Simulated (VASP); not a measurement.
Here is a VASP 6.6.1 calculation.

INCAR

```
PREC = Accurate ; ENCUT = 400
EDIFF = 1E-6 ; ISMEAR = 0
SIGMA = 0.05 ; LREAL = F
LASPH = T ; NELM = 200
ALGO = Normal ; ISIF = 2
LWAVE = F ; LCHARG = F
ISPIN = 2 ; MAGMOM = 0 0 1
LORBIT = 11 ; LDIPOL = T
IDIPOL = 3 ; DIPOL = 0.5 0.5 0.304
GGA = PE ; IVDW = 12
NBANDS = 26 ; GGA_COMPAT = F
NELMDL = -8
```

The input KPOINTS:

```
regular mesh
0
Gamma
  6 6 1
```

File POSCAR:

```
InGaAs
1.0
    4.3353547912      0.0000000000      0.0000000000
   -2.1676773956      3.7545273836      0.0000000000
    0.0000000000      0.0000000000     17.6695326066
In As Ga
1 1 1
Direct
    0.3333333333      0.6666666667      0.2642702957
    0.6666666667      0.3333333333      0.2263783706
    0.7777777778      0.2222222222      0.4221692092
```

Potentials or basis: VASP PAW PBE potentials, release 64 (In_d, As, Ga_d).

Launch:

```sh
$ cat potpaw_PBE.64/In_d/POTCAR potpaw_PBE.64/As/POTCAR potpaw_PBE.64/Ga_d/POTCAR > POTCAR
$ mpirun -np 1 vasp_std > vasp.out
```

Problem. What does it give for the dispersion energy per atom?

Solution. -0.200 eV.

Problem. Predict the net moment.

Solution. 0.00 μB per cell.

Problem. What does it give for the largest force?

Solution. 0.686 eV/Å.

Forces in eV/Å, atoms in the order of the input:
```
In   0.003 -0.002  0.686
As   0.155 -0.089 -0.047
Ga  -0.157  0.091 -0.638
```

Time and hardware: the PBE+D3(BJ) single point behind this (3 atoms in its input) took 9.1 min of wall time on one MPI rank of Intel Xeon 8259CL. The host was shared, so the time is rough.
